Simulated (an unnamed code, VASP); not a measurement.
**Yb: VASP beside the unnamed code**

```xyz
1
Lattice="0.0000 2.6097 2.6097 2.6097 0.0000 2.6097 2.6097 2.6097 0.0000" Properties=species:S:1:pos:R:3 pbc="T T T"
Yb    0.0000    0.0000    0.0000
```

Alike in both runs: task single point; functional r2SCAN; k mesh 10 × 10 × 10; occupations gaussian, width 0.01 eV; no spin polarisation.

|  | VASP | unnamed code |
| --- | --- | --- |
| version | VASP 6.6.1 | unnamed code |
| potentials or method | VASP PAW PBE potentials, release 64 (Yb) | plane waves (500 eV) with PAW, scalar-relativistic |
| plane-wave cutoff (eV) | 520 | 500 |
| valence electrons in the cell | 24 | 24 |

|  | VASP | unnamed code | unnamed code less VASP |
| --- | --- | --- | --- |
| pressure (GPa) | -0.6 | -0.3 | +0.27 |

VASP's potentials were made for PBE, not for r2SCAN.

Spin-orbit coupling is off throughout.

Cost of the runs:

|  | VASP | unnamed code |
| --- | --- | --- |
| wall time | not given | 3.9 s |
| run on | 1 core | 2 threads |
| processor | Intel Xeon 6975P-C (Granite Rapids) | Arm Neoverse V2 |
| launch command | `mpirun -np 1 vasp_std > vasp.out` | `dft run input.yaml --threads 2 --pin off --max-ram 5120MiB --backend cpu --events-out ev --progress --plain --runs-dir out` |

Each run was timed once on a shared host, so it is rough. A run may also have computed things that aren't shown. The unnamed code was a development build.
